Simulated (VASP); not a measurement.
# W in VASP: further runs

Runs on W. Level: PBEsol. Tasks: single point.

Everything below comes from runs of VASP 6.6.1. Logs are shortened: lines on timing, memory, paths and dates and some standing lists are left out, and cuts for length are marked.

## 1. The cell of the first run

The cell holds a disordered packing, 8 atoms: a = 5.611 Å, b = 4.898 Å, c = 4.703 Å, α = 94.03°, β = 78.85°, γ = 97.14°.

## 2. Single point, PBEsol

Input file INCAR:

```
PREC     = Accurate       # precision mode
ENCUT    = 400            # plane-wave cutoff, eV
EDIFF    = 1E-6           # SCF threshold, eV
ISMEAR   = -1             # smearing method
SIGMA    = 0.05           # smearing width, eV
LREAL    = F              # projectors in reciprocal space
LASPH    = T              # aspherical terms in the spheres
NELM     = 120            # most SCF steps
ALGO     = Normal         # electronic algorithm
ISIF     = 2              # what is computed and relaxed
LWAVE    = F              # write WAVECAR
LCHARG   = F              # write CHGCAR
GGA      = PS             # functional
NBANDS   = 66             # bands
GGA_COMPAT= F
```

Input file KPOINTS:

```
regular mesh
0
Gamma
  3 3 3
```

Input file POSCAR:

```
W
1.0
    5.4967000000     -0.7360780000      0.8540920000
    0.1669840000      4.8045100000     -0.9353950000
    0.2795570000      0.5610180000      4.6608930000
W
8
Direct
    0.3754630934      0.4749130350      0.9765884465
    0.9109470447      0.5997727752      0.8791692647
    0.3048197934      0.9239202689      0.7760998274
    0.6415354478      0.6433517425      0.4920880418
    0.0933119115      0.7563467445      0.3498557049
    0.7398380627      0.1642490337      0.6255653057
    0.2430538274      0.3291171886      0.4907075196
    0.9756134206      0.1675658027      0.1109215758
```

Potentials or basis: VASP PAW PBE potentials, release 64 (W_sv).

Launch:

```console
cat potpaw_PBE.64/W_sv/POTCAR > POTCAR
mpirun -np 1 vasp_std > vasp.out
```

OUTCAR:

```text
PREC = Accurate
   ENCUT = 400
   EDIFF = 1E-6
   ISMEAR = -1
   LREAL = F
   LASPH = T
   NELM = 120
   ISIF = 2
   GGA = PS

 ion  position               nearest neighbor table
   1  0.375  0.475  0.977-   7 2.51   8 2.54   3 2.56   7 2.56   5 2.57   4 2.60   3 2.80   2 2.88
                             6 2.89   2 2.94   4 3.10
   2  0.911  0.600  0.879-   3 2.54   8 2.54   6 2.54   4 2.62   5 2.63   5 2.64   7 2.74   1 2.88
                             8 2.92   1 2.94   4 2.99   6 3.40
   3  0.305  0.924  0.776-   2 2.54   8 2.54   1 2.56   5 2.56   6 2.56   7 2.57   4 2.58   1 2.80
                             5 2.86   7 3.13
   4  0.642  0.643  0.492-   5 2.50   7 2.55   3 2.58   1 2.60   6 2.60   2 2.62   6 2.62   2 2.99
                             1 3.10   8 3.37   8 3.39   5 3.39
   5  0.093  0.756  0.350-   4 2.50   7 2.52   3 2.56   1 2.57   8 2.59   2 2.63   2 2.64   3 2.86
                             7 2.90   6 3.04   8 3.06   4 3.39   6 3.48
   6  0.740  0.164  0.626-   8 2.52   2 2.54   3 2.56   4 2.60   4 2.62   7 2.80   8 2.85   1 2.89
                             5 3.04   7 3.18   2 3.40   5 3.48
   7  0.243  0.329  0.491-   1 2.51   5 2.52   4 2.55   1 2.56   3 2.57   8 2.57   2 2.74   6 2.80
                             5 2.90   8 3.12   3 3.13   6 3.18
   8  0.976  0.168  0.111-   6 2.52   1 2.54   2 2.54   3 2.54   7 2.57   5 2.59   6 2.85   2 2.92
                             5 3.06   7 3.12   4 3.37   4 3.39

  LATTYP: Found a triclinic cell.
 ALAT       =     4.8975671310
 B/A-ratio  =     1.3368550271
 C/A-ratio  =     2.0199413880
 COS(alpha) =     0.0028156540
 COS(beta)  =     0.5989886867
 COS(gamma) =     0.6975759192

  Lattice vectors:

 A1 = (  -0.1669840000,  -4.8045100000,   0.9353950000)
 A2 = (  -0.4465410000,  -5.3655280000,  -3.7254980000)
 A3 = (   5.6092730000,  -4.9795700000,   6.4503800000)

Analysis of symmetry for initial positions (statically):
=====================================================================
 Subroutine PRICEL returns:
 Original cell was already a primitive cell.

 Routine SETGRP: Setting up the symmetry group for a
 triclinic supercell.

 Subroutine GETGRP returns: Found  1 space group operations
 (whereof  1 operations were pure point group operations)
 out of a pool of  2 trial point group operations.

The static configuration has the point symmetry C_1 .

Analysis of symmetry for dynamics (positions and initial velocities):
[... 117 lines left out ...]
   NFREE  =      0    steps in history (QN), initial steepest desc. (CG)
   ISIF   =      2    stress and relaxation
   ISYM   =      2    0-nonsym 1-usesym 2-fastsym
   POTIM  = 0.5000    time-step for ionic-motion
   TEBEG  =    0.0;   TEEND  =   0.0 temperature during run
   PSTRESS=    0.0 pullay stress
   NELECT =     112.0000    total number of electrons
   NUPDOWN=      -1.0000    fix difference up-down
   EMIN   =  10.00;   EMAX   =-10.00  energy-range for DOS
   EFERMI =   0.00;   METHOD = LEGACY
   ISMEAR =    -1;   SIGMA  =   0.05  broadening in eV -4-tet -1-fermi 0-gaus
   EFERMI_NEDOS =   21; number of points for ismear=-14 and -15
   IALGO  =     38    algorithm
   IMIX   =      4    mixing-type and parameters
     AMIX     =   0.40;   BMIX     =  1.00
     AMIX_MAG =   1.60;   BMIX_MAG =  1.00
  volume/ion in A,a.u.               =      15.71       106.01
  Fermi-wavevector in a.u.,A,eV,Ry     =   1.575438  2.977146 33.769723  2.482005
  Thomas-Fermi vector in A             =   2.676422
   LORBIT       =      0    0 simple, 1 ext, 2 COOP (PROOUT), +10 PAW based schemes
   GGA     = PS    functional components
   LHFCALC =     F    Hartree Fock is set to
   AEXX    =    0.0000 exact exchange contribution
   IVDW    =     0    specifies the selected vdW correction
   LEPSILON=     F    determine dielectric tensor
   LRPA    =     F    only Hartree local field effects (RPA)
 non-spin polarized calculation
  energy-cutoff  :      400.00
  volume of cell :      125.67
 maximum number of plane-waves:      2295
 NGX is ok and might be reduce to    40

 number of electron     112.0000001 magnetization

 Free energy of the ion-electron system (eV)
  ---------------------------------------------------
  ext. energy  EPLUGINS =         0.00000000
  ---------------------------------------------------
  free energy    TOTEN  =      -100.76485418 eV

  energy without entropy =     -100.70695021  energy(sigma->0) =     -100.73590219

 E-fermi :  10.9679     XC(G=0): -13.6009

 val. band max:       10.9573752034   @ k =   0.0000   0.0000   0.3333
 cond. band min:      11.0129484935   @ k =   0.3333  -0.3333   0.3333
 fundamental gap:      0.0555732901
 Fermi energy:        10.9678977392

 k-point     1 :       0.0000    0.0000    0.0000
  band No.  band energies     occupation
      1     -62.6617      2.00000
      2     -62.5016      2.00000
      3     -62.4323      2.00000
      4     -62.4185      2.00000
      5     -62.3561      2.00000
      6     -62.3096      2.00000
[... 955 lines left out ...]
     65      13.9285      0.00000
     66      14.1619      0.00000

------------------------ aborting loop because EDIFF is reached ----------------------------------------

  FORCE on cell =-STRESS in cart. coord.  units (eV):
  Direction    XX          YY          ZZ          XY          YZ          ZX
  --------------------------------------------------------------------------------------
  -------------------------------------------------------------------------------------
  Total       29.3438423     30.3786031     37.5082657      4.7720594     -0.5311754     -4.0654194
  in kB      374.1010489    387.2930870    478.1882819     60.8384006     -6.7718901    -51.8295331
  external PRESSURE =     413.1941393 kB  Pullay stress =       0.0000000 kB

 VOLUME and BASIS-vectors are now :
 -----------------------------------------------------------------------------
  energy-cutoff  :      400.00
  volume of cell :      125.67
      direct lattice vectors                 reciprocal lattice vectors
     5.496700000 -0.736078000  0.854092000     0.182364207 -0.008273844 -0.009942175
     0.166984000  4.804510000 -0.935395000     0.031112267  0.201960315 -0.026175461
     0.279557000  0.561018000  4.660893000    -0.027173666  0.042047585  0.211119873

 POSITION                                       TOTAL-FORCE (eV/Angst)
 -----------------------------------------------------------------------------------
      2.41612      2.55324      4.42822         3.918660     -0.440928      1.504749
      5.35313      2.70432      4.31472        -1.989639      1.755298      0.924164
      2.04675      4.65002      3.01343         0.364967      0.091834      0.543136
      3.77132      2.89484      2.23971         0.118080     -0.641726     -4.718938
      0.73701      3.76147      1.00285         0.890790      1.990191     -0.764816
      4.26898      0.59551      3.39395         0.345782     -0.056637      0.983795
      1.52813      1.67764      2.18687        -0.166570     -1.731739      1.701644
      5.42164      0.14917      1.19352        -3.482070     -0.966292     -0.173733
 -----------------------------------------------------------------------------------
    total drift:                               -0.000583     -0.000037     -0.000310

  FREE ENERGIE OF THE ION-ELECTRON SYSTEM (eV)
  ---------------------------------------------------
  free  energy   TOTEN  =      -100.7648541753 eV

  energy  without entropy=     -100.7069502066  energy(sigma->0) =     -100.73590219
```

OSZICAR:

```text
N       E                     dE             d eps       ncg     rms          rms(c)
DAV:   1     0.151374398626E+04    0.15137E+04   -0.56071E+04  1856   0.172E+03
DAV:   2     0.192113086803E+01   -0.15118E+04   -0.14746E+04  1864   0.604E+02
DAV:   3    -0.100478111222E+03   -0.10240E+03   -0.95510E+02  2148   0.147E+02
DAV:   4    -0.104968351624E+03   -0.44902E+01   -0.42511E+01  2200   0.259E+01
DAV:   5    -0.105105638022E+03   -0.13729E+00   -0.13637E+00  2200   0.420E+00    0.716E+01
DAV:   6    -0.101836455060E+03    0.32692E+01   -0.62222E+00  2256   0.171E+01    0.331E+01
DAV:   7    -0.101961490496E+03   -0.12504E+00   -0.10166E+01  2392   0.262E+01    0.650E+00
DAV:   8    -0.100767687127E+03    0.11938E+01   -0.44210E+00  2376   0.140E+01    0.129E+00
DAV:   9    -0.100775292184E+03   -0.76051E-02   -0.29790E-01  2224   0.333E+00    0.877E-01
DAV:  10    -0.100766146007E+03    0.91462E-02   -0.32383E-02  2296   0.162E+00    0.450E-01
DAV:  11    -0.100765194405E+03    0.95160E-03   -0.54031E-03  2296   0.630E-01    0.255E-01
DAV:  12    -0.100764883444E+03    0.31096E-03   -0.15418E-03  2320   0.368E-01    0.100E-01
DAV:  13    -0.100764853877E+03    0.29568E-04   -0.34861E-04  2408   0.168E-01    0.556E-02
DAV:  14    -0.100764855054E+03   -0.11771E-05   -0.44620E-05  2416   0.555E-02    0.282E-02
DAV:  15    -0.100764854175E+03    0.87841E-06   -0.80234E-06  2072   0.261E-02
   1 F= -.10076485E+03 E0= -.10073590E+03  d E =-.579040E-01
```

Run time: 1.8 min. Hardware: 1 thread of Intel Xeon 8481C, shared host; peak memory 0.21 GiB.

Results:

```yaml
Free_energy: -100.7649 eV
Pressure: 41.3 GPa
Largest_force: 4.764 eV/Å
Band_gap_on_the_k_mesh: zero (bands 56 and 57 overlap by 0.32 eV)
```

Forces in eV/Å, atoms in the order of the input:
```
W    3.919 -0.441  1.505
W   -1.990  1.755  0.924
W    0.365  0.092  0.543
W    0.118 -0.642 -4.719
W    0.891  1.990 -0.765
W    0.346 -0.057  0.984
W   -0.167 -1.732  1.702
W   -3.482 -0.966 -0.174
```

Levels at points of the mesh, in eV from the Fermi level:
| k point | band 53 | band 54 | band 55 | band 56 | band 57 | band 58 | band 59 | band 60 |
| --- | --- | --- | --- | --- | --- | --- | --- | --- |
| (0.00, 0.00, 0.00) | -1.02 | -0.83 | -0.68 | -0.41 | -0.12 | -0.06 | 0.55 | 0.75 |

Caveat: the k points lie up to 0.45 Å⁻¹ apart; the PAW data sets were made with another functional, which shifts forces and pressure a little; spin-orbit coupling is left out, which moves the levels of the heavy elements.

## 3. Single point, PBEsol

This run uses another cell than the first one, of 16.04 Å³/atom.

INCAR is that of step 2.

Input file KPOINTS:

```
Automatic mesh
0
Gamma
  3 3 3
```

Input file POSCAR:

```
W
1.0
    5.5353360000     -0.7412520000      0.8600960000
    0.1681580000      4.8382810000     -0.9419690000
    0.2815220000      0.5649610000      4.6936540000
W
8
Direct
    0.3766612464      0.4737315414      0.9792367727
    0.9110313813      0.6015640148      0.8786112497
    0.3056893072      0.9242047680      0.7774367456
    0.6434474005      0.6430319585      0.4858748931
    0.0913298677      0.7560383678      0.3527312093
    0.7422093104      0.1658223477      0.6236625563
    0.2424938936      0.3284232016      0.4896627333
    0.9740977535      0.1681496493      0.1094405714
```

Potentials or basis: VASP PAW PBE potentials, release 64 (W_sv).

Launch:

```console
cat potpaw_PBE.64/W_sv/POTCAR > POTCAR
mpirun -np 1 vasp_std > vasp.out
```

It took 1.9 min on 1 thread of Intel Xeon 8481C, shared host; peak memory 0.21 GiB.

It converged, with:

```yaml
Free_energy: -101.5634 eV
Pressure: 32.2 GPa
Largest_force: 4.100 eV/Å
Band_gap_on_the_k_mesh: zero (bands 56 and 57 overlap by 0.29 eV)
```

Forces in eV/Å, atoms in the order of the input:
```
W    3.446 -0.278  0.989
W   -1.835  1.568  0.763
W    0.485 -0.158  0.550
W   -0.338 -0.575 -4.046
W    1.030  1.845 -0.871
W    0.129  0.009  0.886
W    0.061 -1.520  1.889
W   -2.978 -0.892 -0.161
```

Stress tensor (GPa, compression positive):
```
28.65  5.52 -4.56
 5.52 29.23 -0.38
-4.56 -0.38 38.81
```

Levels at points of the mesh, in eV from the Fermi level:
```tsv
k point	band 52	band 53	band 54	band 55	band 56	band 57	band 58	band 59	band 60	band 61
(0.00, 0.00, 0.00)	-1.29	-1.03	-0.81	-0.67	-0.36	-0.10	0.01	0.53	0.71	1.09
```

Caveat: the k points lie up to 0.45 Å⁻¹ apart; the PAW data sets were made with another functional, which shifts forces and pressure a little; spin-orbit coupling is left out, which moves the levels of the heavy elements.

## 4. Single point, PBEsol

This run uses another cell than the first one, of 17.60 Å³/atom.

Input file INCAR:

```
SYSTEM = W
PREC = Accurate ; ENCUT = 400
EDIFF = 1E-6 ; ISMEAR = -1
SIGMA = 0.05 ; LREAL = .False.
LASPH = .True. ; NELM = 120
ALGO = Normal ; ISIF = 2
LWAVE = .False. ; LCHARG = .False.
GGA = PS ; NBANDS = 66
GGA_COMPAT = .False.
```

Input file KPOINTS:

```
Automatic mesh
0
Gamma
  3 3 3
  0 0 0
```

Input file POSCAR:

```
W
1.0
    5.7087090000     -0.7644690000      0.8870350000
    0.1734250000      4.9898210000     -0.9714730000
    0.2903400000      0.5826560000      4.8406650000
W
8
Direct
    0.3755408263      0.4765043001      0.9748293272
    0.9111052376      0.5979592788      0.8802929060
    0.3041928754      0.9232338630      0.7743836939
    0.6398478895      0.6441399367      0.4972880966
    0.0960495675      0.7579204851      0.3462272145
    0.7371623102      0.1628638954      0.6283502592
    0.2434687895      0.3283668809      0.4915874619
    0.9768085290      0.1662381086      0.1120462747
```

Launch:

```console
cat potpaw_PBE.64/W_sv/POTCAR > POTCAR
mpirun -np 1 vasp_std > vasp.out
```

It took 2.4 min on 1 thread of Intel Xeon 8481C, shared host; peak memory 0.22 GiB.

Results (log left out):

```
Free energy            : -102.6343 eV
Pressure               : 3.7 GPa
Largest force          : 3.216 eV/Å
Band gap on the k mesh : zero (bands 56 and 57 overlap by 0.30 eV)
```

Forces in eV/Å, atoms in the order of the input:
```
W    2.207 -0.408  1.117
W   -1.018  0.839  0.261
W   -0.352 -0.255  0.222
W    0.577 -0.629 -3.100
W    0.236  1.197 -0.201
W    0.709  0.292  0.345
W   -0.587 -0.625  1.139
W   -1.773 -0.411  0.216
```

Stress tensor (GPa, compression positive):
```
 1.11  3.95 -3.53
 3.95  2.02 -0.31
-3.53 -0.31  7.91
```

Levels at points of the mesh, in eV from the Fermi level:
```
           k point  band 54  band 55  band 56  band 57  band 58  band 59
(0.00, 0.00, 0.00)    -0.76    -0.67    -0.33    -0.13    -0.01     0.51
```

Caveat: the k points lie up to 0.44 Å⁻¹ apart; the PAW data sets were made with another functional, which shifts forces and pressure a little; spin-orbit coupling is left out, which moves the levels of the heavy elements.

## 5. The runs side by side

```csv
cell,gap on the mesh (eV),pressure (GPa),largest force (eV/Å)
"a = 5.611, b = 4.898, c = 4.703 Å, angles 94.0, 78.8, 97.1°, 8 atoms, atomic positions A",none,41.3,4.76
"a = 5.651, b = 4.932, c = 4.736 Å, angles 94.0, 78.8, 97.1°, 8 atoms, atomic positions B",none,32.2,4.10
"a = 5.828, b = 5.086, c = 4.884 Å, angles 94.0, 78.8, 97.1°, 8 atoms, atomic positions C",none,3.7,3.22
```

Alike in all rows: task single point; level PBEsol; potentials or basis VASP PAW PBE potentials, release 64 (W_sv); no spin polarisation; k mesh 3 × 3 × 3; cutoff (eV) 400; smearing fermi-dirac 0.05 eV.

Caveats: all runs use coarse meshes; the PAW data sets were made with another functional, which shifts forces and pressure a little; spin-orbit coupling is left out, which moves the levels of the heavy elements.

Total energies depend on the potentials used, so only differences within one code and one set of settings carry meaning.

The gap in the log of VASP goes by the Fermi energy; the results here count the filled bands.